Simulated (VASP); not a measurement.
**CuO: single point with PBEsol**

CuO:

```
Cu O
1.0
     4.16094    0.00000    0.00000
     0.00000    4.16094    0.00000
     0.00000    0.00000    3.88764
Cu O
3 3
Direct
  0.50000 0.00000 0.50000
  0.00000 0.50000 0.50000
  0.00000 0.00000 0.00000
  0.00000 0.00000 0.50000
  0.50000 0.00000 0.00000
  0.00000 0.50000 0.00000
```

```yaml
Program: VASP 6.6.1
Task: single point
Functional: PBEsol
Potentials_or_basis: VASP PAW PBE potentials, release 64 (Cu_sv_GW, O)
Cutoff: 820 eV
k_mesh: 6 × 6 × 6
Occupations: fermi-dirac, width 0.05 eV
Spin: no spin polarisation
```

```
Pressure               : -6.0 GPa
Band gap on the k mesh : zero (an odd number of electrons rules out a gap without spin polarisation)
```

Stress tensor (GPa, compression positive):
```
-4.42  0.00  0.00
 0.00 -4.42  0.00
 0.00  0.00 -9.20
```

Levels at points of the mesh, in eV from the Fermi level:
```csv
k point,band 34,band 35,band 36,band 37,band 38,band 39,band 40,band 41,band 42,band 43
"(0.00, 0.00, 0.00)",-1.67,-1.49,-1.45,-1.45,-1.44,-1.33,1.25,6.00,7.47,8.75
"(0.50, 0.00, 0.00)",-1.64,-1.52,-1.45,-0.94,-0.70,-0.58,3.78,3.94,8.43,8.49
"(0.50, 0.50, 0.00)",-1.37,-1.31,-0.75,-0.44,-0.44,1.02,3.55,6.23,6.23,8.38
"(0.00, 0.00, 0.50)",-1.10,-1.10,-0.69,-0.16,-0.16,0.03,5.07,6.68,7.61,7.61
"(0.50, 0.00, 0.50)",-1.05,-0.81,-0.43,-0.05,1.25,1.28,4.61,6.45,7.47,8.09
"(0.50, 0.50, 0.50)",-0.34,0.20,1.28,1.29,1.33,1.33,1.83,6.86,8.19,8.19
```

Wall time 3.6 min on 1 thread of AMD EPYC 9R45 96-Core Processor (Zen 5), with other jobs on the host, peak memory 0.34 GiB.

Caveat: the cell stands under tension; the PAW data sets were made with another functional, which shifts forces and pressure a little; an odd number of electrons without spin polarisation forces a metal; a magnetic or distorted state may lie lower; semilocal functionals often make such compounds metallic where correlation or magnetic order opens a gap, which also shifts bond lengths. With open d or f shells a metallic result of PBEsol can be an artefact of self-interaction; +U or a hybrid may open a gap.
